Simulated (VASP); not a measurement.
Wanted: the native input for a VASP 6.6.1 run.

* Task: single point
* Functional: LDA
* Potentials or basis: VASP PAW LDA potentials, release 64 (Zn, Ni)
* Cutoff: 600 eV
* k mesh: 12 × 12 × 12
* Occupations: gaussian, width 0.05 eV
* Spin: collinear spin, ferromagnetic start
* Starting moments: [0.0, 0.8] μB
* Dipole correction: no
* Further INCAR settings: ALGO = Normal; EDIFF = 1e-06; NBANDS = 22

The structure of ZnNi lies in POSCAR:

```
ZnNi
1.0
    2.9082996487      0.0000000000      0.0000000000
    0.0000000000      2.9082996487      0.0000000000
    0.0000000000      0.0000000000      2.9082996487
Zn Ni
1 1
Direct
    0.5000000000      0.5000000000      0.5000000000
    0.0000000000      0.0000000000      0.0000000000
```

One way to write it, as run:

INCAR

```
PREC = Accurate
ENCUT = 600
EDIFF = 1E-6
ISMEAR = 0
SIGMA = 0.05
LREAL = False
LASPH = True
NELM = 200
ALGO = Normal
ISIF = 2
LWAVE = False
LCHARG = False
ISPIN = 2
MAGMOM = 0 0.8
LORBIT = 11
LMAXMIX = 4
NBANDS = 22
GGA_COMPAT = False
```

KPOINTS

```
Automatic mesh
0
Gamma
  12 12 12
```

Potentials or basis: VASP PAW LDA potentials, release 64 (Zn, Ni).

Command:

```console
$ cat potpaw_LDA.64/Zn/POTCAR potpaw_LDA.64/Ni/POTCAR > POTCAR
$ mpirun -np 1 vasp_std > vasp.out
```

Results of the run:

| Property | Result |
| --- | --- |
| Pressure | -15.1 GPa |
| Band gap on the k mesh | zero (filled and empty bands overlap) |
| Net moment | 0.00 μB per cell |
| Valence electrons inside the program's atomic spheres | Zn 10.89; Ni 9.26 |

Caveat: the cell stands under tension; the moments typed at the start vanished in this run.

Run time: 46 s on 1 thread of Intel Xeon 8481C, on a shared host, peak memory 0.2 GiB.
